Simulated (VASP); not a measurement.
Wanted: the native input for a VASP 6.6.1 run.

- Task: single point
- Functional: PBE
- Potentials or basis: VASP PAW PBE potentials, release 64 (Cd, S, O)
- Cutoff: 600 eV
- k mesh: 6 × 6 × 4
- Occupations: gaussian, width 0.1 eV
- Spin: no spin polarisation
- Dipole correction: no
- Further INCAR settings: ALGO = Normal; EDIFF = 1e-06; NBANDS = 26

The structure of Cd2SO lies in POSCAR:

```
Cd2SO
1.0
    3.7859162769      0.0000000000      0.0000000000
   -1.8929581385      3.2786996724      0.0000000000
    0.0000000000      0.0000000000      6.1910427639
Cd S O
2 1 1
Direct
    0.3333333333      0.6666666667      0.2573574912
    0.6666666667      0.3333333333      0.7278088700
    0.0000000000      0.0000000000      0.0403023314
    0.3333333333      0.6666666667      0.6045323074
```

The cell was generated, and may not be a known phase.

These files were run (other wordings do the same):

INCAR

```
PREC = Accurate
ENCUT = 600
EDIFF = 1E-6
ISMEAR = 0
SIGMA = 0.1
LREAL = F
LASPH = T
NELM = 120
ALGO = Normal
ISIF = 2
LWAVE = F
LCHARG = F
GGA = PE
NBANDS = 26
GGA_COMPAT = F
```

KPOINTS

```
Automatic mesh
0
Gamma
  6 6 4
```

Potentials or basis: VASP PAW PBE potentials, release 64 (Cd, S, O).

Launch:

```bash
$ cat potpaw_PBE.64/Cd/POTCAR potpaw_PBE.64/S/POTCAR potpaw_PBE.64/O/POTCAR > POTCAR
$ mpirun -np 1 vasp_std > vasp.out
```

Results of the run:

* Pressure: 0.3 GPa
* Largest force: 0.102 eV/Å
* Band gap on the k mesh: zero (bands 18 and 19 overlap by 0.06 eV)

Caveat: semilocal functionals underestimate gaps, and a narrow one can read as zero.

Run time: 74 s on 1 thread of Intel(R) Xeon(R) Processor (Emerald Rapids), with other jobs on the host, peak memory 0.23 GiB.
